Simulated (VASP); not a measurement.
# AcTe: single point with PBEsol

Crystal: AcTe.

```
CELL_PARAMETERS angstrom
0.00000 3.30050 3.30050
3.30050 0.00000 3.30050
3.30050 3.30050 0.00000
ATOMIC_POSITIONS crystal
Ac 0.50000 0.50000 0.50000
Te 0.00000 0.00000 0.00000
```

```
Program             : VASP 6.6.1
Task                : single point
Functional          : PBEsol
Potentials or basis : VASP PAW PBE potentials, release 64 (Ac, Te)
Cutoff              : 500 eV
k mesh              : 8 × 8 × 8
Occupations         : tetrahedron
Spin                : no spin polarisation
```

```json
{
 "Pressure": "0.0 GPa",
 "Band gap on the k mesh": "zero (an odd number of electrons rules out a gap without spin polarisation)"
}
```

Levels at points of the mesh, in eV from the Fermi level:
```
           k point  band 5  band 6  band 7  band 8  band 9  band 10  band 11  band 12  band 13  band 14
(0.00, 0.00, 0.00)  -12.52   -2.61   -2.61   -2.61    0.00     0.00     0.00     0.45     0.85     0.85
(0.50, 0.00, 0.00)  -11.18   -5.56   -4.07   -4.07    1.30     2.43     2.56     2.56     2.99     2.99
(0.50, 0.50, 0.00)  -12.16   -3.51   -2.85   -2.85   -1.72     1.85     2.04     3.53     3.78     3.78
```

Run time: 16 s on 1 thread of Intel(R) Xeon(R) 6975P-C (Granite Rapids), with other jobs on the host, peak memory 0.23 GiB.

Caveat: the PAW data sets were made with another functional, which shifts forces and pressure a little; spin-orbit coupling is left out, which moves the levels of the heavy elements; an odd number of electrons without spin polarisation forces a metal; a magnetic or distorted state may lie lower; tetrahedron occupations give inexact forces and stress in metals.
